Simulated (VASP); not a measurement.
Wanted: the native input for a VASP 6.6.1 run.

| Quantity | Value |
| --- | --- |
| Task | single point |
| Functional | PBEsol |
| Potentials or basis | VASP PAW PBE potentials, release 64 (Ga_d, As) |
| Cutoff | 500 eV |
| k mesh | 4 × 4 × 4 |
| Occupations | gaussian, width 0.01 eV |
| Spin | no spin polarisation |
| Dipole correction | no |
| Further INCAR settings | ALGO = Normal; EDIFF = 1e-06; NBANDS = 16 |

The structure of GaAs (gw) lies in POSCAR:

```
GaAs
1.0
    0.0143807524      2.8436303531      2.8171173752
    2.8436303531      0.0143807524      2.8171173752
    2.8580111055      2.8580111055      0.0000000000
Ga As
1 1
Direct
    0.0007053331      0.0007053331     -0.0007053331
    0.2492946669      0.2492946669      0.2507053331
```

These files were run (other wordings do the same):

INCAR

```
PREC = Accurate
ENCUT = 500
EDIFF = 1E-6
ISMEAR = 0
SIGMA = 0.01
LREAL = F
LASPH = T
NELM = 120
ALGO = Normal
ISIF = 2
LWAVE = F
LCHARG = F
GGA = PS
NBANDS = 16
GGA_COMPAT = F
```

KPOINTS

```
Automatic mesh
0
Gamma
  4 4 4
```

Potentials or basis: VASP PAW PBE potentials, release 64 (Ga_d, As).

Launch:

```bash
$ cat potpaw_PBE.64/Ga_d/POTCAR potpaw_PBE.64/As/POTCAR > POTCAR
$ mpirun -np 1 vasp_std > vasp.out
```

Results of the run:

```json
{
 "Pressure": "0.0 GPa",
 "Largest force": "0.006 eV/Å",
 "Band gap on the k mesh": "0.34 eV, direct"
}
```

Caveat: the k points lie up to 0.48 Å⁻¹ apart; the PAW data sets were made with another functional, which shifts forces and pressure a little.

Run time: 26 s on 1 thread of Intel Xeon 8259CL, with other jobs on the host, peak memory 0.17 GiB.
